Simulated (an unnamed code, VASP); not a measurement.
ZnF2 in VASP and in the unnamed code

```
CELL_PARAMETERS angstrom
0.00000 4.42790 4.42790
4.42790 0.00000 4.42790
4.42790 4.42790 0.00000
ATOMIC_POSITIONS crystal
Zn 0.75000 0.75000 0.75000
Zn 0.50000 0.50000 0.50000
F 0.62500 0.62500 0.62500
F 0.62500 0.62500 0.12500
F 0.62500 0.12500 0.62500
F 0.12500 0.62500 0.62500
```

Alike in both runs: functional PBE; k mesh 6 × 6 × 6; occupations gaussian, width 0.02 eV; no spin polarisation.

The unnamed code relaxed the structure, and its values are those at the end. VASP's run is a single point on that final structure, the one shown.

```csv
,VASP,unnamed code
version,VASP 6.6.1,unnamed code
potentials or method,"VASP PAW PBE potentials, release 64 (Zn, F), cutoff 520 eV","scalar-relativistic, plane waves, PAW"
valence electrons in the cell,52,52
```

VASP gave:

| Item | Value |
| --- | --- |
| gap on the k mesh at the Fermi level (eV) | 4.25 |
| least direct gap on the mesh (eV) | 4.25 |
| pressure (GPa) | 0.3 |

Task: What did the unnamed code give for the same quantities?

Result: gap on the k mesh at the Fermi level (eV): 4.31; least direct gap on the mesh (eV): 4.31; pressure (GPa): 0.0.

With one functional, cell and mesh, what is left measures potentials, basis and numerics.

Cost of the runs:

|  | VASP | unnamed code |
| --- | --- | --- |
| wall time | not given | 25 s |
| run on | 1 core | 1 thread |
| processor | Intel Xeon Platinum 8488C (Sapphire Rapids) | Arm Neoverse V1 |
| launch command | `mpirun -np 1 vasp_std > vasp.out` | `dft run input.yaml --threads 1 --pin off --max-ram 2048MiB --backend cpu --events-out ev --progress --plain --runs-dir out` |

Each time is that of a single run on a shared host, so it is rough. The unnamed code's time covers its whole relaxation, of 4 steps. The unnamed code was a development build. These times show the scale of the cost.
